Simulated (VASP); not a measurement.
A run of VASP 6.6.1 is set up as follows.

Contents of INCAR:

```
PREC     = Accurate       # precision mode
ENCUT    = 520            # plane-wave cutoff, eV
EDIFF    = 1E-6           # SCF threshold, eV
ISMEAR   = -1             # smearing method
SIGMA    = 0.05           # smearing width, eV
LREAL    = Auto         
LASPH    = True           # aspherical terms in the spheres
NELM     = 150            # most SCF steps
ALGO     = Normal         # electronic algorithm
ISIF     = 2              # what is computed and relaxed
LWAVE    = False          # write WAVECAR
LCHARG   = False          # write CHGCAR
ISPIN    = 2              # spin polarisation
MAGMOM   = 0 0 0 0 0 0 0 0 0 0 0 0 0 0 0 0 0 0 0 0 0 0 0 0 0 0 0 0 0 0 0 0 0 0 0 0 0 0 0 0 0 0 0 0 0 0 0 0 0 0 0 0 0 0 0 0 0 0 0 0 0 0 0 # initial moments
LORBIT   = 11             # projections on sites
NBANDS   = 167            # bands
NELECT   = 251.0
```

Contents of KPOINTS:

```
Automatic mesh
0
Gamma
  1 1 1
```

The input POSCAR:

```
Si
1.0
   10.8600000000      0.0000000000      0.0000000000
    0.0000000000     10.8600000000      0.0000000000
    0.0000000000      0.0000000000     10.8600000000
Si
63
Direct
    0.5007460405      0.0004728361      0.0002653775
    0.6255483425      0.1248901473      0.1249966851
    0.7503151013      0.2493144567      0.0002285451
    0.8747028545      0.3757517495      0.1231380295
    0.7502969613      0.0004697053      0.2497640884
    0.8754997238      0.1249127993      0.3749087477
    0.0002024862     -0.0005186924     -0.0012225599
    0.1255399632      0.1248399632      0.1250306630
    0.2509576427      0.2502284530     -0.0011244015
    0.3765129834      0.3757440147      0.1267315838
    0.4983737569      0.4976723757     -0.0022222836
    0.7530585635      0.7523013812     -0.0024528545
    0.8747130755      0.8740264273      0.1268521179
    0.2509761510     -0.0005053407      0.2511899632
    0.3755970534      0.1248863720      0.3750052486
    0.5007938306      0.2492856354      0.2498034991
    0.6238325046      0.3756992634      0.3741650092
    0.7529542357      0.4974986188      0.2523937385
    0.8746718232      0.6267372007      0.3741886740
    0.4994127072     -0.0005209024      0.4996110497
    0.6255226519      0.1248744936      0.6250692449
    0.7517220994      0.2501810313      0.4996504604
    0.8755066298      0.3749013812      0.6249455801
    0.7517584715     -0.0005046041      0.7503906077
    0.8755111418      0.1248935543      0.8750603131
    0.0011666667      0.5001441068      0.0002692449
    0.1255580110      0.6248751381      0.1250684162
    0.2499805709      0.7496323204      0.0002881215
    0.3764063536      0.8740197974      0.1232154696
    0.0001884899      0.2502986188      0.2511618785
    0.1255904236      0.3749327808      0.3749593002
    0.2500346225      0.5000422652      0.2497367403
    0.3765480663      0.6230624309      0.3739965009
    0.4983674954      0.7521618785      0.2521780847
    0.6273894107      0.8740023020      0.3741364641
    0.0006746777     -0.0000124309      0.5000578269
    0.1254941989      0.1248164825      0.6250664825
    0.2503810313      0.2497317680      0.5001887661
    0.3755650092      0.3749494475      0.6250009208
    0.5007700737      0.5000712707      0.5005534991
    0.6255018416      0.6248409761      0.6250088398
    0.7502492634      0.7496316759      0.5005889503
    0.8754842541      0.8748472376      0.6249402394
    0.2505193370     -0.0000430018      0.7498627072
    0.3756315838      0.1249387661      0.8750443831
    0.4994021179      0.2503614180      0.7504015654
    0.6274127072      0.3758116943      0.8759132597
    0.7503279006      0.5000883978      0.7493806630
    0.8747398711      0.6230647330      0.8758048803
    0.0011474217      0.7496535912      0.2498395028
    0.1256606814      0.8747976059      0.3749779926
    0.0001532228      0.4987069982      0.4995870166
    0.1255337937      0.6248538674      0.6250097606
    0.2509949355      0.7509199816      0.4995800184
    0.3756434622      0.8747441989      0.6249239411
    0.0006970534      0.2497951197      0.7499197974
    0.1256145488      0.3749543278      0.8751290055
    0.2509430018      0.4987362799      0.7504310313
    0.3764210866      0.6267050645      0.8759392265
    0.5007710866      0.7496106814      0.7494447514
    0.6237208103      0.8740038674      0.8759093002
    0.0002044199      0.7511362799      0.7503323204
    0.1256346225      0.8748227440      0.8750377532
```

Potentials or basis: VASP PAW LDA potentials, release 64 (Si).

The run is started by

```sh
$ cat potpaw_LDA.64/Si/POTCAR > POTCAR
$ mpirun -np 1 vasp_gam > vasp.out
```

(1) Predict the net moment.

(2) What does it give for the largest force?

Answers

(1) 0.00 μB per cell.

(2) 0.014 eV/Å.

Caveat: the k points lie up to 0.58 Å⁻¹ apart; the cell carries a net charge on a neutralising background, which shifts energy and pressure.

Time and hardware: the LDA single point behind this (63 atoms in its input) took 13 min of wall time on one MPI rank of Intel Xeon Platinum 8259CL (Skylake/Cascade Lake). The host was shared, so the time is rough.
